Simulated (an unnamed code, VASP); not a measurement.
Pd: VASP beside the unnamed code

```xyz
2
Lattice="2.8540 0.0000 0.0000 0.0000 2.8540 0.0000 0.0000 0.0000 4.0289" Properties=species:S:1:pos:R:3 pbc="T T T"
Pd    2.8540    0.0000    0.0000
Pd    1.4270    1.4270    2.0145
```

Alike in both runs: task single point; functional RPBE; k mesh 18 × 18 × 13; occupations fermi-dirac, width 0.05 eV; collinear spin.

```csv
,VASP,unnamed code
version,VASP 6.6.1,unnamed code
potentials or method,"VASP PAW PBE potentials, release 64 (Pd)","plane waves (420 eV) with PAW, scalar-relativistic"
plane-wave cutoff (eV),520,420
valence electrons in the cell,20,36
```

The unnamed code gave:

- pressure (GPa): -5.0
- net moment per atom (μB): 0.34
- size of the moment on the site where the two differ most (μB): 0.35

Problem. Which values does VASP return?

Solution. Pressure (GPa): -5.2; net moment per atom (μB): 0.34; size of the moment on the site where the two differ most (μB): 0.34.

VASP's potentials were made for PBE, not for RPBE. Site moments also hang on the region over which each program counts them. VASP's potentials hold 20 valence electrons a cell and the unnamed code's 36, so a difference there can come from the potentials and not from the codes.
